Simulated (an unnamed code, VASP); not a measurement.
One calculation of Na, two programs

```
Na
1.0
     0.00000    2.64072    2.64072
     2.64072    0.00000    2.64072
     2.64072    2.64072    0.00000
Na
1
Direct
  0.00000 0.00000 0.00000
```

Alike in both runs: functional PBE; k mesh 14 × 14 × 14; occupations gaussian, width 0.1 eV; no spin polarisation.

The unnamed code relaxed the structure, and its values are those at the end. VASP's run is a single point on that final structure, the one shown.

```csv
,VASP,unnamed code
version,VASP 6.6.1,unnamed code
potentials or method,"VASP PAW PBE potentials, release 64 (Na_pv)","scalar-relativistic, plane waves, PAW"
plane-wave cutoff (eV),520,420
valence electrons in the cell,7,9
```

```tsv
	VASP	unnamed code	unnamed code less VASP
gap on the k mesh at the Fermi level (eV)	none	none	-
pressure (GPa)	0.0	0.0	+0.03
```

A gap of «none» marks a metal or a gap that the smearing closes. VASP's potentials hold 7 valence electrons a cell and the unnamed code's 9, so a difference there can come from the potentials and not from the codes.

Time and hardware:

|  | unnamed code | VASP |
| --- | --- | --- |
| wall time | 10 s | not given |
| run on | 1 thread | 1 core |
| processor | Intel Xeon at 2.5 GHz (Skylake/Cascade Lake) | AMD EPYC 9R45 (Zen 5) |
| launch command | `dft run input.yaml --threads 1 --pin off --max-ram 2560MiB --backend cpu --events-out ev --progress --plain --runs-dir out` | `mpirun -np 1 vasp_std > vasp.out` |

Each run was timed once on a shared host, so it is rough. The unnamed code's time covers its whole relaxation, of 2 steps. The unnamed code was a development build.
